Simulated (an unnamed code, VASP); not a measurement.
**Two plane-wave programs on GaP**

```xyz
4
Lattice="1.7487 1.0096 6.4308 -1.7487 1.0096 6.4308 0.0000 -2.0192 6.4308" Properties=species:S:1:pos:R:3 pbc="T T T"
Ga    0.0000    0.0000    8.3994
Ga    0.0000    0.0000   10.8930
P     0.0000    0.0000    1.1072
P     0.0000    0.0000   18.1853
```

Change from the starting cell: strain -0.1000 x Voigt [1, 1, 0, 0, 0, 0], atoms carried along.

Alike in both runs: task single point; functional PBE; k mesh 9 × 9 × 9; occupations gaussian, width 0.05 eV; no spin polarisation.

|  | VASP | unnamed code |
| --- | --- | --- |
| version | VASP 6.6.1 | unnamed code |
| potentials or method | VASP PAW PBE potentials, release 64 (Ga_d, P) | scalar-relativistic, plane waves, PAW |
| plane-wave cutoff (eV) | 520 | 420 |
| valence electrons in the cell | 36 | 36 |

```csv
,VASP,unnamed code,unnamed code less VASP
gap on the k mesh at the Fermi level (eV),0.11,0.11,-0.005
least direct gap on the mesh (eV),0.53,0.52,-0.009
pressure (GPa),24.6,24.8,+0.23
"traceless stress, the component that is largest in VASP (GPa)",-18.54,-18.55,-0.009
rms of the force components (eV/Å),0.888,0.891,+0.0031
```

Atom by atom the forces differ by 0.012 eV/Å (rms over components). With one functional, cell and mesh, what is left measures potentials, basis and numerics.
